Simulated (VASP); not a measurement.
# AlCo (P4/mmm) in VASP: relaxation of cell and atoms with PBEsol

Aim: the relaxation of cell and atoms of AlCo with PBEsol.

All numbers are computed with VASP 6.6.1; they aren't measurements. Logs are shortened: lines on timing, memory, paths and dates and some standing lists are left out, and cuts for length are marked.

## (1) The cell of the first run

The typed cell holds 2 atoms: a = 2.821 Å, b = 2.821 Å, c = 2.820 Å, α = 90.00°, β = 90.00°, γ = 90.00°.

## (2) Relaxation of cell and atoms, PBEsol

The input, INCAR:

```
SYSTEM = AlCo
PREC = Accurate
ENCUT = 600
EDIFF = 1E-6
ISMEAR = 0
SIGMA = 0.1
LREAL = .FALSE.
LASPH = .TRUE.
NELM = 100
ALGO = Normal
ISIF = 3
LWAVE = .FALSE.
LCHARG = .FALSE.
GGA = PS
IBRION = 2
NSW = 80
EDIFFG = -0.01
```

The input, KPOINTS:

```
Automatic mesh
0
G
  14 14 14
  0 0 0
```

The input, POSCAR:

```
AlCo
1.0
    1.9950802471     -1.9950791190      0.0000000000
    1.9950802471      1.9950791190      0.0000000000
    0.0000000000      0.0000000000      2.8204372904
Al Co
1 1
Direct
    0.0000000000      0.0000000000      0.0000000000
    0.5000000000      0.5000000000      0.5000000000
```

Potentials or basis: VASP PAW PBE potentials, release 64 (Al, Co).

The run is started by

```sh
$ cat potpaw_PBE.64/Al/POTCAR potpaw_PBE.64/Co/POTCAR > POTCAR
$ mpirun -np 1 vasp_std > vasp.out
```

OUTCAR:

```text
SYSTEM = AlCo
   PREC = Accurate
   ENCUT = 600
   EDIFF = 1E-6
   ISMEAR = 0
   LREAL = .FALSE.
   LASPH = .TRUE.
   NELM = 100
   ISIF = 3
   GGA = PS
   IBRION = 2
   NSW = 80
   EDIFFG = -0.01

 ion  position               nearest neighbor table
   1  0.000  0.000  0.000-   2 2.44   2 2.44   2 2.44   2 2.44   2 2.44   2 2.44   2 2.44   2 2.44

   2  0.500  0.500  0.500-   1 2.44   1 2.44   1 2.44   1 2.44   1 2.44   1 2.44   1 2.44   1 2.44

  LATTYP: Found a simple tetragonal cell.
 ALAT       =     2.8214687458
 C/A-ratio  =     0.9996344261

  Lattice vectors:

 A1 = (   1.9950802471,  -1.9950791190,   0.0000000000)
 A2 = (   1.9950802471,   1.9950791190,   0.0000000000)
 A3 = (   0.0000000000,   0.0000000000,   2.8204372904)

Analysis of symmetry for initial positions (statically):
=====================================================================
 Subroutine PRICEL returns:
 Original cell was already a primitive cell.

 Routine SETGRP: Setting up the symmetry group for a
 simple tetragonal supercell.

 Subroutine GETGRP returns: Found 16 space group operations
 (whereof 16 operations were pure point group operations)
 out of a pool of 16 trial point group operations.

The static configuration has the point symmetry D_4h.

Analysis of symmetry for dynamics (positions and initial velocities):
=====================================================================
 Subroutine PRICEL returns:
 Original cell was already a primitive cell.

 Routine SETGRP: Setting up the symmetry group for a
 simple tetragonal supercell.

 Subroutine GETGRP returns: Found 16 space group operations
 (whereof 16 operations were pure point group operations)
 out of a pool of 16 trial point group operations.

The dynamic configuration has the point symmetry D_4h.

 Subroutine INISYM returns: Found 16 space group operations
 (whereof 16 operations are pure point group operations),
 and found     1 'primitive' translations

----------------------------------------------------------------------------------------

                                     Primitive cell

  volume of cell :      22.4526

  direct lattice vectors                    reciprocal lattice vectors
     1.995080247 -1.995079119  0.000000000     0.250616486 -0.250616627  0.000000000
     1.995080247  1.995079119  0.000000000     0.250616486  0.250616627  0.000000000
     0.000000000  0.000000000  2.820437290     0.000000000  0.000000000  0.354554949

  length of vectors
     2.821468746  2.821468746  2.820437290     0.354425333  0.354425333  0.354554949

  position of ions in fractional coordinates (direct lattice)
     0.000000000  0.000000000  0.000000000
     0.500000000  0.500000000  0.500000000

  ion indices of the primitive-cell ions
   primitive index   ion index
                 1           1
                 2           2

----------------------------------------------------------------------------------------

 KPOINTS: Automatic mesh

Automatic generation of k-mesh.
 Grid dimensions read from file:
 generate k-points for:   14   14   14

 Generating k-lattice:

  Cartesian coordinates                     Fractional coordinates (reciprocal lattice)
     0.017901178 -0.017901188  0.000000000     0.071428571  0.000000000  0.000000000
     0.017901178  0.017901188  0.000000000     0.000000000  0.071428571  0.000000000
     0.000000000  0.000000000  0.025325354     0.000000000  0.000000000  0.071428571

  Length of vectors
     0.025316095  0.025316095  0.025325354

  Shift w.r.t. Gamma in fractional coordinates (k-lattice)
     0.000000000  0.000000000  0.000000000

 Subroutine IBZKPT returns following result:
 ===========================================

 Found    288 irreducible k-points:

 Following reciprocal coordinates:
            Coordinates               Weight
  0.000000  0.000000  0.000000      1.000000
  0.071429 -0.000000  0.000000      4.000000
  0.142857  0.000000  0.000000      4.000000
  0.214286  0.000000  0.000000      4.000000
  0.285714  0.000000  0.000000      4.000000
  0.357143 -0.000000  0.000000      4.000000
[... 16 lines left out ...]
  0.285714  0.214286  0.000000      8.000000
  0.357143  0.214286  0.000000      8.000000
 [... further k-points ...]
   k-points           NKPTS =    288   k-points in BZ     NKDIM =    288   number of bands    NBANDS=     10
   number of dos      NEDOS =    301   number of ions     NIONS =      2
   total plane-waves  NPLWV =  13824
   dimension x,y,z NGX =    24 NGY =   24 NGZ =   24
   dimension x,y,z NGXF=    48 NGYF=   48 NGZF=   48
   ions per type =               1   1
   NGX,Y,Z   is equivalent  to a cutoff of  14.14, 14.14, 14.15 a.u.
   NGXF,Y,Z  is equivalent  to a cutoff of  28.28, 28.28, 28.29 a.u.
 SYSTEM =  AlCo
   PREC   = accura    normal or accurate (medium, high low for compatibility)
   ISTART =      0    job   : 0-new  1-cont  2-samecut
   ICHARG =      2    charge: 1-file 2-atom 10-const
   ISPIN  =      1    spin polarized calculation?
   LNONCOLLINEAR =      F non collinear calculations
   LSORBIT =      F    spin-orbit coupling
   LASPH  =      T    aspherical Exc in radial PAW
   ENCUT  =  600.0 eV  44.10 Ry    6.64 a.u.   5.64  5.64  5.63*2*pi/ulx,y,z
   NELM   =    100;   NELMIN=  2; NELMDL= -5     # of ELM steps
   EDIFF  = 0.1E-05   stopping-criterion for ELM
   LREAL  =      F    real-space projection
   EDIFFG = -.1E-01   stopping-criterion for IOM
   NSW    =     80    number of steps for IOM
   IBRION =      2    ionic relax: 0-MD 1-quasi-New 2-CG
   NFREE  =      1    steps in history (QN), initial steepest desc. (CG)
   ISIF   =      3    stress and relaxation
   ISYM   =      2    0-nonsym 1-usesym 2-fastsym
   POTIM  = 0.5000    time-step for ionic-motion
   TEBEG  =    0.0;   TEEND  =   0.0 temperature during run
   PSTRESS=    0.0 pullay stress
   NELECT =      12.0000    total number of electrons
   NUPDOWN=      -1.0000    fix difference up-down
   EMIN   =  10.00;   EMAX   =-10.00  energy-range for DOS
   EFERMI =   0.00;   METHOD = LEGACY
   ISMEAR =     0;   SIGMA  =   0.10  broadening in eV -4-tet -1-fermi 0-gaus
   EFERMI_NEDOS =   21; number of points for ismear=-14 and -15
   IALGO  =     38    algorithm
   IMIX   =      4    mixing-type and parameters
     AMIX     =   0.40;   BMIX     =  1.00
     AMIX_MAG =   1.60;   BMIX_MAG =  1.00
  volume/ion in A,a.u.               =      11.23        75.76
  Fermi-wavevector in a.u.,A,eV,Ry     =   1.328555  2.510605 24.015084  1.765059
  Thomas-Fermi vector in A             =   2.457784
   LORBIT       =      0    0 simple, 1 ext, 2 COOP (PROOUT), +10 PAW based schemes
   GGA     = PS    functional components
   LHFCALC =     F    Hartree Fock is set to
   AEXX    =    0.0000 exact exchange contribution
   IVDW    =     0    specifies the selected vdW correction
   LEPSILON=     F    determine dielectric tensor
   LRPA    =     F    only Hartree local field effects (RPA)
 conjugate gradient relaxation of ions
 non-spin polarized calculation
 Gauss-broadening in eV      SIGMA  =   0.10
  energy-cutoff  :      600.00
  volume of cell :       22.45
 maximum number of plane-waves:       768
 NGX is ok and might be reduce to    24
   NGX = 11   NGY = 11   NGZ = 11

--------------------------------------- Ionic step        1  -------------------------------------------

 number of electron      11.9999994 magnetization

 Free energy of the ion-electron system (eV)
  ---------------------------------------------------
  ext. energy  EPLUGINS =         0.00000000
  ---------------------------------------------------
  free energy    TOTEN  =       -13.08400086 eV

  energy without entropy =      -13.08072435  energy(sigma->0) =      -13.08236260

------------------------ aborting loop because EDIFF is reached ----------------------------------------

  FORCE on cell =-STRESS in cart. coord.  units (eV):
  Direction    XX          YY          ZZ          XY          YZ          ZX
  --------------------------------------------------------------------------------------
  -------------------------------------------------------------------------------------
  Total        0.0532439      0.0532438      0.0627659      0.0000000     -0.0000000      0.0000000
  in kB        3.7993833      3.7993790      4.4788621      0.0000000     -0.0000000      0.0000000
  external PRESSURE =       4.0258748 kB  Pullay stress =       0.0000000 kB
[... 57 lines left out ...]
  energy  without entropy=      -13.0806670711  energy(sigma->0) =      -13.08231656

--------------------------------------- Ionic step        3  -------------------------------------------

 number of electron      11.9999994 magnetization

 Free energy of the ion-electron system (eV)
  ---------------------------------------------------
  ext. energy  EPLUGINS =         0.00000000
  ---------------------------------------------------
  free energy    TOTEN  =       -13.08404178 eV

  energy without entropy =      -13.08075515  energy(sigma->0) =      -13.08239847

 E-fermi :  10.8446     XC(G=0): -12.5263

 val. band max:       10.8372042429   @ k =   0.3571   0.0714   0.5000
 cond. band min:      10.9132663571   @ k =   0.5000   0.2857   0.0000
 fundamental gap:      0.0760621142
 Fermi energy:        10.8445710670

 k-point     1 :       0.0000    0.0000    0.0000
  band No.  band energies     occupation
      1      -0.4280      2.00000
      2       7.7219      2.00000
      3       7.7224      2.00000
      4       9.9848      2.00000
      5       9.9860      2.00000
      6       9.9860      2.00000
      7      16.9423      0.00000
      8      16.9423      0.00000
      9      16.9524      0.00000
     10      19.7090      0.00000
[... 287 lines left out ...]
 k-point    24 :       0.3571    0.2143    0.0000
  band No.  band energies     occupation
      1       2.7284      2.00000
      2       6.6655      2.00000
      3       8.2048      2.00000
      4       8.9234      2.00000
      5       9.2964      2.00000
      6       9.7326      2.00000
      7      11.5241      0.00000
      8      15.4389      0.00000
      9      19.3716      0.00000
     10      20.8746      0.00000

 [... further k-points ...]

------------------------ aborting loop because EDIFF is reached ----------------------------------------

  FORCE on cell =-STRESS in cart. coord.  units (eV):
  Direction    XX          YY          ZZ          XY          YZ          ZX
  --------------------------------------------------------------------------------------
  -------------------------------------------------------------------------------------
  Total        0.0007376      0.0007376      0.0080089      0.0000000      0.0000000      0.0000000
  in kB        0.0525430      0.0525429      0.5705469      0.0000000      0.0000000      0.0000000
  external PRESSURE =       0.2252109 kB  Pullay stress =       0.0000000 kB
[... 17 lines left out ...]
  FREE ENERGIE OF THE ION-ELECTRON SYSTEM (eV)
  ---------------------------------------------------
  free  energy   TOTEN  =       -13.0840417840 eV

  energy  without entropy=      -13.0807551515  energy(sigma->0) =      -13.08239847

 reached required accuracy - stopping structural energy minimisation
```

Run time: 2 min. Hardware: 1 thread of Intel Xeon 8259CL, shared host; peak memory 0.23 GiB.

Results:

| Property | Result |
| --- | --- |
| Free energy | -13.0840 eV |
| Relaxed volume | 11.25 Å³/atom |
| Relaxed cell | a = 2.823 Å, b = 2.823 Å, c = 2.822 Å, α = 90.00°, β = 90.00°, γ = 90.00° |
| Space group after relaxing (to 0.1 Å) | Pm-3m (No. 221) |
| Energy gained by relaxing | 0.0 meV/atom |
| Ionic steps | 3 |
| Pressure after relaxing | 0.0 GPa |
| Band gap on the k mesh | zero (bands 6 and 7 overlap by 2.63 eV) |

Final structure:
```
Al Co
1.0
     1.99613   -1.99613    0.00000
     1.99613    1.99613    0.00000
     0.00000    0.00000    2.82219
Al Co
1 1
Direct
  0.00000 0.00000 0.00000
  0.50000 0.50000 0.50000
```

Caveat: the PAW data sets were made with another functional, which shifts forces and pressure a little; the run has no spin polarisation.
